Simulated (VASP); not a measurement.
A run of VASP 6.6.1:

File INCAR:

```
  PREC = Accurate
  ENCUT = 520
  EDIFF = 1E-7
  ISMEAR = 0
  SIGMA = 0.1
  LREAL = False
  LASPH = True
  NELM = 100
  ALGO = Normal
  ISIF = 2
  LWAVE = False
  LCHARG = True
  LDIPOL = True
  IDIPOL = 3
  DIPOL = 0.5 0.5 0.321
  GGA = PE
  LELF = True
  LVHAR = True
  LVACPOTAV = True
  NBANDS = 76
```

File KPOINTS:

```
regular mesh
0
Gamma
  5 5 1
```

Contents of POSCAR:

```
Pt12Cl
1.0
    5.6143281324      0.0000000000      0.0000000000
    0.0000000000      5.6143281324      0.0000000000
    0.0000000000      0.0000000000     19.3513900830
Pt Cl
12 1
Direct
    0.2500000000      0.2500000000      0.2067034969
    0.2500000000      0.7500000000      0.2067034969
    0.7500000000      0.2500000000      0.2067034969
    0.7500000000      0.7500000000      0.2067034969
    0.0000000000      0.0000000000      0.3062505491
    0.0000000000      0.5000000000      0.3062505491
    0.5000000000      0.0000000000      0.3062505491
    0.5000000000      0.5000000000      0.3062505491
    0.2500000000      0.2500000000      0.4057274464
    0.2500000000      0.7500000000      0.4057274464
    0.7500000000      0.2500000000      0.4057274464
    0.7500000000      0.7500000000      0.4057274464
    0.5000000000      0.5000000000      0.4938821748
```

Potentials or basis: VASP PAW PBE potentials, release 64 (Pt, Cl).

Run with:

```sh
$ cat potpaw_PBE.64/Pt/POTCAR potpaw_PBE.64/Cl/POTCAR > POTCAR
$ mpirun -np 1 vasp_std > vasp.out
```

Hardware: 1 thread of Intel(R) Xeon(R) 6975P-C (Granite Rapids) (shared host).

Q: How long does it take, and how much memory?

A: It took 9.1 min on 1 thread of Intel(R) Xeon(R) 6975P-C (Granite Rapids) (shared host), peak memory 0.65 GiB. Counts: scf iterations 34, k points 6.
